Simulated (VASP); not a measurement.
Input of a VASP 6.6.1 run:

File INCAR:

```
SYSTEM = Si20H8Cl3
PREC = Accurate
ENCUT = 400
EDIFF = 1E-6
ISMEAR = -1
SIGMA = 0.05
LREAL = Auto
LASPH = .True.
NELM = 120
ALGO = Normal
ISIF = 2
LWAVE = .False.
LCHARG = .False.
GGA = PE
NBANDS = 76
GGA_COMPAT = .False.
NELMDL = -8
```

File KPOINTS:

```
Automatic mesh
0
Gamma
  1 1 1
  0 0 0
```

Contents of POSCAR:

```
Si20H8Cl3
1.0
    7.6791800000      0.0000000000      0.0000000000
    0.0000000000      7.6791800000      0.0000000000
    0.0000000000      0.0000000000     19.2197350000
H Si Cl
8 20 3
Direct
    0.4093926695      0.0000000000      0.0520298537
    0.0906086327      0.0000000000      0.0520298537
    0.9093939718      0.0000000000      0.0520298537
    0.5906099349      0.0000000000      0.0520298537
    0.4093926695      0.5000013022      0.0520298537
    0.0906086327      0.5000013022      0.0520298537
    0.9093939718      0.5000013022      0.0520298537
    0.5906099349      0.5000013022      0.0520298537
    0.2500006511      0.0000000000      0.0970616921
    0.7500019533      0.0000000000      0.0970616921
    0.2500006511      0.5000013022      0.0970616921
    0.7500019533      0.5000013022      0.0970616921
    0.2533343404      0.2522795403      0.1653872959
    0.7470328863      0.2349860272      0.1636651078
    0.2526311403      0.7513692868      0.1668805527
    0.7502884423      0.7455353306      0.1673644304
   -0.0104177790      0.2614992747      0.2224848574
    0.4985558354      0.2178878474      0.2321207863
    0.0074877786      0.7396492855      0.2363508134
    0.4936594793      0.7550545761      0.2385828941
   -0.0003385778      0.0072664008      0.2977616497
    0.4916149901     -0.0155094685      0.3177411135
   -0.0237004472      0.4813534778      0.3048949426
    0.4671332095      0.4792438776      0.3000041364
    0.2333842936      0.1233855698      0.3467477569
    0.7500410200      0.1051805010      0.3630643190
    0.2234092703      0.4092494251      0.3681320268
    0.7168473717      0.4251235158      0.3584180531
    0.7430480859     -0.0082560898      0.4600427633
    0.2723207426      0.4695553431      0.4707192893
    0.7315624845      0.5276735276      0.4566764318
```

Potentials or basis: VASP PAW PBE potentials, release 64 (H, Si, Cl).

Command:

```bash
$ cat potpaw_PBE.64/H/POTCAR potpaw_PBE.64/Si/POTCAR potpaw_PBE.64/Cl/POTCAR > POTCAR
$ mpirun -np 1 vasp_gam > vasp.out
```

Q: What does it give for the band gap on the k mesh?

A: Zero (an odd number of electrons rules out a gap without spin polarisation).

Q: Predict the largest force.

A: 2.020 eV/Å.

Forces in eV/Å, atoms in the order of the input:
```
H   -0.901 -0.063  0.116
H    0.908 -0.095  0.003
H   -0.861 -0.032  0.082
H    0.900 -0.038  0.110
H   -0.923  0.092  0.014
H    0.927  0.020  0.134
H   -0.926  0.015  0.162
H    0.919  0.085  0.039
Si  -0.319  0.340 -0.228
Si   0.110 -1.412 -0.777
Si   0.404  0.101 -0.178
Si  -0.414 -0.750 -0.066
Si  -0.356 -0.380 -0.325
Si  -1.035  1.726 -0.169
Si  -0.082 -0.032 -0.190
Si  -0.070  0.504  0.464
Si   1.477 -0.855  0.966
Si  -0.337  0.676  0.455
Si  -0.711  0.225  0.584
Si   0.417 -1.263  0.316
Si  -0.942  0.235 -0.254
Si   0.066  0.986 -0.380
Si   0.022  1.035 -0.448
Si   0.073  0.336 -0.743
Si   0.964 -1.398 -0.438
Si  -0.273 -0.450 -0.604
Si   0.424  0.649 -0.314
Si   0.361 -0.562  0.233
Cl   0.302  0.070  0.721
Cl  -0.238  0.096  0.199
Cl   0.115  0.140  0.515
```

Caveat: the k points lie up to 0.82 Å⁻¹ apart, too coarse for converged energies and pressures of a metal; the atoms stand as in a frame of molecular dynamics; there is no dipole correction, which matters where the two faces differ; an odd number of electrons without spin polarisation forces a metal; a magnetic or distorted state may lie lower.

Time and hardware: the PBE single point behind this (31 atoms in its input) took 2.9 min of wall time on one MPI rank of Intel Xeon 8481C. The host was shared with other jobs, which can slow a run.
